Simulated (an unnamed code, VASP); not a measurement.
## Two plane-wave programs on GaN

```
CELL_PARAMETERS angstrom
3.21843 0.00000 0.00000
-1.60921 2.78724 0.00000
0.00000 0.00000 5.24303
ATOMIC_POSITIONS crystal
Ga 0.33333 0.66667 0.99913
Ga 0.66667 0.33333 0.49913
N 0.43499 0.71750 0.35707
N 0.66667 0.33333 0.87587
```

Alike in both runs: task single point; functional PBE; k mesh 12 × 12 × 6; occupations gaussian, width 0.05 eV; no spin polarisation.

|  | VASP | unnamed code |
| --- | --- | --- |
| version | VASP 6.6.1 | unnamed code |
| potentials or method | VASP PAW PBE potentials, release 64 (Ga_d, N), cutoff 520 eV | scalar-relativistic, plane waves, PAW |
| valence electrons in the cell | 36 | 36 |

|  | VASP | unnamed code | unnamed code less VASP |
| --- | --- | --- | --- |
| gap on the k mesh at the Fermi level (eV) | 1.44 | 1.43 | -0.001 |
| least direct gap on the mesh (eV) | 1.44 | 1.43 | -0.001 |
| pressure (GPa) | 2.7 | 2.6 | -0.05 |
| traceless stress, the component that is largest in VASP (GPa) | -4.10 | -4.14 | -0.031 |
| rms of the force components (eV/Å) | 0.703 | 0.708 | +0.0050 |

Atom by atom the forces differ by 0.007 eV/Å (rms over components). With one functional, cell and mesh, what is left measures potentials, basis and numerics.

Run times:

|  | VASP | unnamed code |
| --- | --- | --- |
| wall time | not given | 10 s |
| run on | 1 core | 1 thread |
| processor | Intel Xeon Platinum 8488C (Sapphire Rapids) | Intel Xeon 6975P-C (Granite Rapids) |
| launch command | `mpirun -np 1 vasp_std > vasp.out` | `dft run input.yaml --threads 1 --pin off --max-ram 2560MiB --backend cpu --events-out ev --progress --plain --runs-dir out` |

Each run was timed once on a shared host, so it is rough. A time includes anything else that the run computed. The unnamed code was a development build. These times show the scale of the cost.
